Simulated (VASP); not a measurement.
YRe3: single point with PBE

Crystal: YRe3.

```
CELL_PARAMETERS angstrom
4.09386 0.00000 0.00000
0.00000 4.09386 0.00000
0.00000 0.00000 4.09386
ATOMIC_POSITIONS crystal
Y 0.00000 0.00000 0.00000
Re 0.00000 0.50000 0.50000
Re 0.50000 0.50000 0.00000
Re 0.50000 0.00000 0.50000
```

```json
{"Program": "VASP 6.6.1", "Task": "single point", "Functional": "PBE", "Potentials or basis": "VASP PAW PBE potentials, release 64 (Y_sv, Re)", "Cutoff": "600 eV", "k mesh": "8 × 8 × 8", "Occupations": "gaussian, width 0.05 eV", "Spin": "no spin polarisation", "Dipole correction": "no", "Further INCAR settings": "ALGO = Normal; EDIFF = 1e-06; NBANDS = 24"}
```

```
Pressure               : 2.9 GPa
Band gap on the k mesh : zero (bands 16 and 17 overlap by 2.09 eV)
```

Levels at points of the mesh, in eV from the Fermi level:
```tsv
k point	band 12	band 13	band 14	band 15	band 16	band 17	band 18	band 19	band 20	band 21
(0.00, 0.00, 0.00)	-0.57	-0.57	-0.57	1.79	1.79	3.24	3.50	3.50	3.50	3.90
(0.50, 0.00, 0.00)	-1.96	-1.80	-1.80	-0.63	-0.29	0.27	0.65	0.65	2.16	3.36
(0.50, 0.50, 0.00)	-1.76	-1.76	-1.58	-1.57	-0.38	-0.10	0.02	0.02	0.98	1.09
(0.50, 0.50, 0.50)	-0.74	-0.74	-0.74	0.04	0.04	0.12	1.83	1.83	1.83	3.30
```

Run time: 98 s on 1 thread of Intel Xeon 8481C, on a shared host, peak memory 0.26 GiB.

Caveat: spin-orbit coupling is left out, which moves the levels of the heavy elements.
